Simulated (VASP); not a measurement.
# Co (Im-3m) in VASP: further runs

Co is run at these levels: RPBE; tasks: relaxation of cell and atoms, single point.

Everything below comes from runs of VASP 6.6.1. Logs are shortened: lines on timing, memory, paths and dates and some standing lists are left out, and cuts for length are marked.

### 1 The cell of the first run

It takes space group Im-3m (No. 229, cubic). The conventional cell has a = 2.808 Å, b = 2.808 Å, c = 2.808 Å, α = 90.00°, β = 90.00°, γ = 90.00°. Within 3.2 Å of Co (site symmetry m-3m) lie 14 Co at 2.43 to 2.81 Å.

### 2 Relaxation of cell and atoms, RPBE

INCAR reads:

```
SYSTEM = Co
PREC = Accurate ; ENCUT = 600
EDIFF = 1E-6 ; ISMEAR = -1
SIGMA = 0.1 ; LREAL = .FALSE.
LASPH = .TRUE. ; NELM = 60
ALGO = Normal ; ISIF = 3
LWAVE = .FALSE. ; LCHARG = .FALSE.
GGA = RP ; IBRION = 2
NSW = 80 ; EDIFFG = -0.01
```

KPOINTS reads:

```
regular mesh
0
G
  16 16 16
  0 0 0
```

POSCAR reads:

```
Co
1.0
   -1.4041371717      1.4041371717      1.4041371717
    1.4041371717     -1.4041371717      1.4041371717
    1.4041371717      1.4041371717     -1.4041371717
Co
1
Direct
    0.0000000000      0.0000000000      0.0000000000
```

Potentials or basis: VASP PAW PBE potentials, release 64 (Co).

On the command line:

```
> cat potpaw_PBE.64/Co/POTCAR > POTCAR
> mpirun -np 1 vasp_std > vasp.out
```

OUTCAR:

```text
SYSTEM = Co
   PREC = Accurate
   ENCUT = 600
   EDIFF = 1E-6
   ISMEAR = -1
   LREAL = .FALSE.
   LASPH = .TRUE.
   NELM = 60
   ISIF = 3
   GGA = RP
   IBRION = 2
   NSW = 80
   EDIFFG = -0.01

 ion  position               nearest neighbor table
   1  0.000  0.000  0.000-

  LATTYP: Found a body centered cubic cell.
 ALAT       =     2.8082743434

  Lattice vectors:

 A1 = (  -1.4041371717,   1.4041371717,   1.4041371717)
 A2 = (   1.4041371717,  -1.4041371717,   1.4041371717)
 A3 = (   1.4041371717,   1.4041371717,  -1.4041371717)

Analysis of symmetry for initial positions (statically):
=====================================================================
 Subroutine PRICEL returns:
 Original cell was already a primitive cell.

 Routine SETGRP: Setting up the symmetry group for a
 body centered cubic supercell.

 Subroutine GETGRP returns: Found 48 space group operations
 (whereof 48 operations were pure point group operations)
 out of a pool of 48 trial point group operations.

The static configuration has the point symmetry O_h .

Analysis of symmetry for dynamics (positions and initial velocities):
=====================================================================
 Subroutine PRICEL returns:
 Original cell was already a primitive cell.

 Routine SETGRP: Setting up the symmetry group for a
 body centered cubic supercell.

 Subroutine GETGRP returns: Found 48 space group operations
 (whereof 48 operations were pure point group operations)
 out of a pool of 48 trial point group operations.

The dynamic configuration has the point symmetry O_h .

 Subroutine INISYM returns: Found 48 space group operations
 (whereof 48 operations are pure point group operations),
 and found     1 'primitive' translations

----------------------------------------------------------------------------------------

                                     Primitive cell

  volume of cell :      11.0736

  direct lattice vectors                    reciprocal lattice vectors
    -1.404137172  1.404137172  1.404137172     0.000000000  0.356090566  0.356090566
     1.404137172 -1.404137172  1.404137172     0.356090566  0.000000000  0.356090566
     1.404137172  1.404137172 -1.404137172     0.356090566  0.356090566  0.000000000

  length of vectors
     2.432036922  2.432036922  2.432036922     0.503588108  0.503588108  0.503588108

  position of ions in fractional coordinates (direct lattice)
     0.000000000  0.000000000  0.000000000

  ion indices of the primitive-cell ions
   primitive index   ion index
                 1           1

----------------------------------------------------------------------------------------

 KPOINTS: regular mesh

Automatic generation of k-mesh.
 Grid dimensions read from file:
 generate k-points for:   16   16   16

 Generating k-lattice:

  Cartesian coordinates                     Fractional coordinates (reciprocal lattice)
     0.000000000  0.022255660  0.022255660     0.062500000  0.000000000  0.000000000
     0.022255660  0.000000000  0.022255660     0.000000000  0.062500000  0.000000000
     0.022255660  0.022255660  0.000000000     0.000000000  0.000000000  0.062500000

  Length of vectors
     0.031474257  0.031474257  0.031474257

  Shift w.r.t. Gamma in fractional coordinates (k-lattice)
     0.000000000  0.000000000  0.000000000

 Subroutine IBZKPT returns following result:
 ===========================================

 Found    145 irreducible k-points:

 Following reciprocal coordinates:
            Coordinates               Weight
  0.000000  0.000000  0.000000      1.000000
  0.062500  0.000000  0.000000     12.000000
  0.125000  0.000000  0.000000     12.000000
  0.187500  0.000000  0.000000     12.000000
  0.250000  0.000000  0.000000     12.000000
  0.312500  0.000000  0.000000     12.000000
[... 16 lines left out ...]
  0.187500  0.187500  0.000000     24.000000
  0.250000  0.187500  0.000000     48.000000
 [... further k-points ...]
   k-points           NKPTS =    145   k-points in BZ     NKDIM =    145   number of bands    NBANDS=      8
   number of dos      NEDOS =    301   number of ions     NIONS =      1
   total plane-waves  NPLWV =   8000
   dimension x,y,z NGX =    20 NGY =   20 NGZ =   20
   dimension x,y,z NGXF=    40 NGYF=   40 NGZF=   40
   ions per type =               1
   NGX,Y,Z   is equivalent  to a cutoff of  13.67, 13.67, 13.67 a.u.
   NGXF,Y,Z  is equivalent  to a cutoff of  27.34, 27.34, 27.34 a.u.
 SYSTEM =  Co
   PREC   = accura    normal or accurate (medium, high low for compatibility)
   ISTART =      0    job   : 0-new  1-cont  2-samecut
   ICHARG =      2    charge: 1-file 2-atom 10-const
   ISPIN  =      1    spin polarized calculation?
   LNONCOLLINEAR =      F non collinear calculations
   LSORBIT =      F    spin-orbit coupling
   LASPH  =      T    aspherical Exc in radial PAW
   ENCUT  =  600.0 eV  44.10 Ry    6.64 a.u.   4.86  4.86  4.86*2*pi/ulx,y,z
   NELM   =     60;   NELMIN=  2; NELMDL= -5     # of ELM steps
   EDIFF  = 0.1E-05   stopping-criterion for ELM
   LREAL  =      F    real-space projection
   EDIFFG = -.1E-01   stopping-criterion for IOM
   NSW    =     80    number of steps for IOM
   IBRION =      2    ionic relax: 0-MD 1-quasi-New 2-CG
   NFREE  =      1    steps in history (QN), initial steepest desc. (CG)
   ISIF   =      3    stress and relaxation
   ISYM   =      2    0-nonsym 1-usesym 2-fastsym
   POTIM  = 0.5000    time-step for ionic-motion
   TEBEG  =    0.0;   TEEND  =   0.0 temperature during run
   PSTRESS=    0.0 pullay stress
   NELECT =       9.0000    total number of electrons
   NUPDOWN=      -1.0000    fix difference up-down
   EMIN   =  10.00;   EMAX   =-10.00  energy-range for DOS
   EFERMI =   0.00;   METHOD = LEGACY
   ISMEAR =    -1;   SIGMA  =   0.10  broadening in eV -4-tet -1-fermi 0-gaus
   EFERMI_NEDOS =   21; number of points for ismear=-14 and -15
   IALGO  =     38    algorithm
   IMIX   =      4    mixing-type and parameters
     AMIX     =   0.40;   BMIX     =  1.00
     AMIX_MAG =   1.60;   BMIX_MAG =  1.00
  volume/ion in A,a.u.               =      11.07        74.73
  Fermi-wavevector in a.u.,A,eV,Ry     =   1.527775  2.887077 31.757320  2.334097
  Thomas-Fermi vector in A             =   2.635625
   LORBIT       =      0    0 simple, 1 ext, 2 COOP (PROOUT), +10 PAW based schemes
   GGA     = RP    functional components
   LHFCALC =     F    Hartree Fock is set to
   AEXX    =    0.0000 exact exchange contribution
   IVDW    =     0    specifies the selected vdW correction
   LEPSILON=     F    determine dielectric tensor
   LRPA    =     F    only Hartree local field effects (RPA)
 conjugate gradient relaxation of ions
 non-spin polarized calculation
  energy-cutoff  :      600.00
  volume of cell :       11.07
 maximum number of plane-waves:       380
   NGX =  9   NGY =  9   NGZ =  9

--------------------------------------- Ionic step        1  -------------------------------------------

 number of electron       9.0000002 magnetization

 Free energy of the ion-electron system (eV)
  ---------------------------------------------------
  ext. energy  EPLUGINS =         0.00000000
  ---------------------------------------------------
  free energy    TOTEN  =        -6.10589282 eV

  energy without entropy =       -5.98699889  energy(sigma->0) =       -6.04644586

 E-fermi :   9.9075     XC(G=0): -13.1822

 val. band max:        9.9010620976   @ k =  -0.4375   0.4375   0.3750
 cond. band min:       9.9104869565   @ k =   0.3125   0.1250   0.0000
 fundamental gap:      0.0094248589
 Fermi energy:         9.9074685652

 k-point     1 :       0.0000    0.0000    0.0000
  band No.  band energies     occupation
      1       1.3170      2.00000
      2       8.2109      2.00000
      3       8.2109      2.00000
      4       8.2109      2.00000
      5       9.6459      1.86368
      6       9.6459      1.86368
      7      35.4791      0.00000
      8      35.4791      0.00000

 k-point     2 :       0.0625    0.0000    0.0000
  band No.  band energies     occupation
      1       1.4791      2.00000
      2       8.1684      2.00000
      3       8.2065      2.00000
      4       8.2925      2.00000
      5       9.6026      1.90948
      6       9.6493      1.85940
      7      34.3784      0.00000
      8      35.2353      0.00000
[... 299 lines left out ...]
 POSITION                                       TOTAL-FORCE (eV/Angst)
 -----------------------------------------------------------------------------------
      1.38168     -1.38168      1.38168         0.000000      0.000000      0.000000
 -----------------------------------------------------------------------------------
    total drift:                               -0.000000      0.000000     -0.000000

  FREE ENERGIE OF THE ION-ELECTRON SYSTEM (eV)
  ---------------------------------------------------
  free  energy   TOTEN  =        -6.1054874804 eV

  energy  without entropy=       -5.9928426132  energy(sigma->0) =       -6.04916505

--------------------------------------- Ionic step        3  -------------------------------------------

 number of electron       9.0000005 magnetization

 Free energy of the ion-electron system (eV)
  ---------------------------------------------------
  ext. energy  EPLUGINS =         0.00000000
  ---------------------------------------------------
  free energy    TOTEN  =        -6.10991259 eV

  energy without entropy =       -5.99413205  energy(sigma->0) =       -6.05202232

 E-fermi :  10.2556     XC(G=0): -13.3236

 val. band max:       10.2494702583   @ k =  -0.4375   0.4375   0.3750
 cond. band min:      10.2609862176   @ k =   0.3125   0.1250   0.0000
 fundamental gap:      0.0115159593
 Fermi energy:        10.2555994337

 k-point     1 :       0.0000    0.0000    0.0000
  band No.  band energies     occupation
      1       1.5124      2.00000
      2       8.5005      2.00000
      3       8.5005      2.00000
      4       8.5005      2.00000
      5       9.9846      1.87521
      6       9.9846      1.87521
      7      36.0640      0.00000
      8      36.0640      0.00000

 k-point     2 :       0.0625    0.0000    0.0000
  band No.  band energies     occupation
      1       1.6775      2.00000
      2       8.4563      2.00000
      3       8.4958      2.00000
      4       8.5849      2.00000
      5       9.9394      1.91874
      6       9.9881      1.87111
      7      34.9802      0.00000
      8      35.8265      0.00000
[... 264 lines left out ...]
 POSITION                                       TOTAL-FORCE (eV/Angst)
 -----------------------------------------------------------------------------------
     -0.00000      0.00000      0.00000         0.000000      0.000000      0.000000
 -----------------------------------------------------------------------------------
    total drift:                                0.000000     -0.000000      0.000000

  FREE ENERGIE OF THE ION-ELECTRON SYSTEM (eV)
  ---------------------------------------------------
  free  energy   TOTEN  =        -6.1099125852 eV

  energy  without entropy=       -5.9941320501  energy(sigma->0) =       -6.05202232

 reached required accuracy - stopping structural energy minimisation
```

Wall time 45 s (1 thread of Intel Xeon Platinum 8259CL at 2.50GHz (Skylake/Cascade Lake), shared host); peak memory 0.14 GiB.

What came out:

```
Free energy                            : -6.1099 eV
Relaxed volume                         : 10.81 Å³/atom
Relaxed cell                           : a = 2.413 Å, b = 2.413 Å, c = 2.413 Å, α = 109.47°, β = 109.47°, γ = 109.47°
Space group after relaxing (to 0.05 Å) : Im-3m (No. 229)
Energy gained by relaxing              : 4.0 meV/atom
Ionic steps                            : 3
Pressure after relaxing                : 0.0 GPa
```

The path:
```tsv
step	energy change (eV)	largest force (eV/Å)	pressure (GPa)	volume (Å³)
1	0.0000	0.0000	-4.80	11.07
2	0.0004	0.0000	5.59	10.55
3	-0.0040	0.0000	0.01	10.81
```

Final structure:
```
Co
1.0
    -1.39302    1.39302    1.39302
     1.39302   -1.39302    1.39302
     1.39302    1.39302   -1.39302
Co
1
Direct
  0.00000 0.00000 0.00000
```

Levels at points of the mesh, in eV from the Fermi level:
```tsv
k point	band 1	band 2	band 3	band 4	band 5	band 6	band 7	band 8
(0.00, 0.00, 0.00)	-8.74	-1.76	-1.76	-1.76	-0.27	-0.27	25.81	25.81
(0.50, 0.00, 0.00)	-4.48	-2.84	-0.31	-0.08	0.43	0.86	7.54	18.96
(0.50, 0.50, 0.50)	-4.14	-4.14	0.60	0.60	0.60	10.16	10.16	10.16
```

Caveat: the PAW data sets were made with another functional, which shifts forces and pressure a little; the run has no spin polarisation.

### 3 Single point, RPBE

This run uses another cell than the first one, of 10.84 Å³/atom, 0.979 times its volume.

INCAR reads:

```
SYSTEM = Co
PREC     = Accurate       ! precision mode
ENCUT    = 520            ! plane-wave cutoff, eV
EDIFF    = 1E-6           ! SCF threshold, eV
ISMEAR   = -1             ! smearing method
SIGMA    = 0.1            ! smearing width, eV
LREAL    = .FALSE.        ! projectors in reciprocal space
LASPH    = .TRUE.         ! aspherical terms in the spheres
NELM     = 80             ! most SCF steps
ALGO     = Normal         ! electronic algorithm
ISIF     = 2              ! what is computed and relaxed
LWAVE    = .FALSE.        ! write WAVECAR
LCHARG   = .FALSE.        ! write CHGCAR
GGA      = RP             ! functional
NBANDS   = 10             ! bands
```

KPOINTS reads:

```
Automatic mesh
0
G
  26 26 26
  0 0 0
```

POSCAR reads:

```
Co
1.0
   -1.3943785207      1.3943785207      1.3943785207
    1.3943785207     -1.3943785207      1.3943785207
    1.3943785207      1.3943785207     -1.3943785207
Co
1
Direct
    0.0000000000      0.0000000000      0.0000000000
```

Potentials or basis: VASP PAW PBE potentials, release 64 (Co).

On the command line:

```
> cat potpaw_PBE.64/Co/POTCAR > POTCAR
> mpirun -np 1 vasp_std > vasp.out
```

Wall time 47 s (1 thread of Intel Xeon Platinum 8259CL at 2.50GHz (Skylake/Cascade Lake), shared host); peak memory 0.17 GiB.

Results (log left out):

* Free energy: -6.1102 eV
* Pressure: -0.6 GPa

Levels at points of the mesh, in eV from the Fermi level:
| k point | band 1 | band 2 | band 3 | band 4 | band 5 | band 6 | band 7 | band 8 | band 9 | band 10 |
| --- | --- | --- | --- | --- | --- | --- | --- | --- | --- | --- |
| (0.00, 0.00, 0.00) | -8.73 | -1.75 | -1.75 | -1.75 | -0.27 | -0.27 | 25.78 | 25.78 | 25.78 | 31.21 |
| (0.50, 0.00, 0.00) | -4.46 | -2.83 | -0.31 | -0.08 | 0.43 | 0.85 | 7.52 | 18.94 | 20.72 | 24.16 |
| (0.50, 0.50, 0.50) | -4.12 | -4.12 | 0.59 | 0.59 | 0.59 | 10.14 | 10.14 | 10.14 | 16.12 | 16.12 |

Caveat: the PAW data sets were made with another functional, which shifts forces and pressure a little; the run has no spin polarisation. Spin polarisation is off, so any magnetic state and its effect on volume and gap are missing.
